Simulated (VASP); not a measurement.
Al3Bi2O, 6 atoms in the cell. Symmetry: P3m1, No. 156, trigonal system. The conventional cell has a = 4.389 Å, b = 4.389 Å, c = 8.416 Å, α = 90.00°, β = 90.00°, γ = 120.00°. Al (site symmetry 3m) has 6 Bi at 2.98 to 3.23 Å and 1 Al at 3.03 Å and 3 O at 3.56 Å within 3.9 Å. Within 3.9 Å of Al (site symmetry 3m) lie 4 Al at 2.77 to 3.03 Å and 3 Bi at 2.93 Å and 3 O at 3.84 Å. Within 2.4 Å of Al (site symmetry 3m) lie 1 O at 1.77 Å. Within 3.4 Å of Bi (site symmetry 3m) lie 3 O at 2.58 Å and 6 Al at 3.23 to 3.39 Å. Bi (site symmetry 3m) has 9 Al at 2.93 to 3.62 Å and 1 Bi at 3.57 Å within 3.9 Å. O (site symmetry 3m) has 1 Al at 1.77 Å within 2.4 Å. The cell was generated, and may not be a known phase.

```yaml
Program: VASP 6.6.1
Task: single point
Functional: PBE
Potentials_or_basis: VASP PAW PBE potentials, release 64 (Al, Bi_d, O)
Cutoff: 520 eV
k_mesh: 4 × 4 × 3
Occupations: gaussian, width 0.2 eV
Spin: no spin polarisation
Dipole_correction: no
Further_INCAR_settings: ALGO = Normal; EDIFF = 1e-07; NBANDS = 32
```

Potentials or basis: VASP PAW PBE potentials, release 64 (Al, Bi_d, O).

Launch:

```console
$ cat potpaw_PBE.64/Al/POTCAR potpaw_PBE.64/Bi_d/POTCAR potpaw_PBE.64/O/POTCAR > POTCAR
$ mpirun -np 1 vasp_std > vasp.out
```

Hardware: 1 thread of Intel(R) Xeon(R) 6975P-C (Granite Rapids), on a shared host.

**Question.** How long does it take, and how much memory?

**Answer.** Wall time 38 s on 1 thread of Intel(R) Xeon(R) 6975P-C (Granite Rapids), on a shared host, peak memory 0.27 GiB. Counts: scf iterations 15, k points 9.
